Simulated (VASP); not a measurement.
Runs of VASP 6.6.1 on Rh. The structure is that of space group I4/mmm (No. 139), or close to it. The cells are those of the table. 

| cell | further INCAR settings | gap on the mesh (eV) | pressure (GPa) |
| --- | --- | --- | --- |
| a = 2.757, b = 2.757, c = 2.824 Å, angles 59.2, 59.2, 61.6°, 1 atom | ALGO = Fast; EDIFF = 1e-07; NBANDS = 14 | none | -25.0 |
| a = 2.657, b = 2.657, c = 2.756 Å, angles 58.8, 58.8, 62.5°, 1 atom | ALGO = Fast; EDIFF = 1e-07; NBANDS = 14 | none | -3.8 |
| a = 2.725, b = 2.725, c = 2.824 Å, angles 58.8, 58.8, 62.4°, 1 atom | ALGO = Fast; EDIFF = 1e-07; NBANDS = 14 | none | (b) |
| a = 2.693, b = 2.693, c = 2.824 Å, angles 58.4, 58.4, 63.2°, 1 atom | ALGO = Fast; EDIFF = 1e-07; NBANDS = 14 | none | -14.9 |
| a = 2.690, b = 2.690, c = 2.756 Å, angles 59.2, 59.2, 61.6°, 1 atom | ALGO = Fast; EDIFF = 1e-06; NBANDS = 14 | none | (a) |

Alike in all rows: task single point; level PBEsol; potentials or basis VASP PAW PBE potentials, release 64 (Rh_pv); no spin polarisation; k mesh 22 × 22 × 22; cutoff (eV) 520; smearing gaussian 0.15 eV.

Problem. Estimate the missing entries.

Solution. (a) -10.9; (b) -20.5.

Caveats: the PAW data sets were made with another functional, which shifts forces and pressure a little; the stress differs along the axes, from -28 to -19 GPa (at least some runs); the stress differs along the axes, from -10 to 8 GPa (at least some runs); the stress differs along the axes, from -25 to -11 GPa (at least some runs); the stress differs along the axes, from -21 to -2 GPa (at least some runs); the stress differs along the axes, from -15 to -4 GPa (at least some runs).

A k mesh can miss the band edges, and the runs leave out spin-orbit coupling on Rh.

A gap of «none» marks levels without a gap at the run's occupations.

Cost: 5 timed runs behind this (PBEsol single point) needed 2.5 to 3.7 min of wall time each (median 3 min), on one MPI rank of Intel Xeon Platinum 8375C (Ice Lake). Launch command: `mpirun -np 1 vasp_std > vasp.out`. The hosts were shared, so the times are rough.
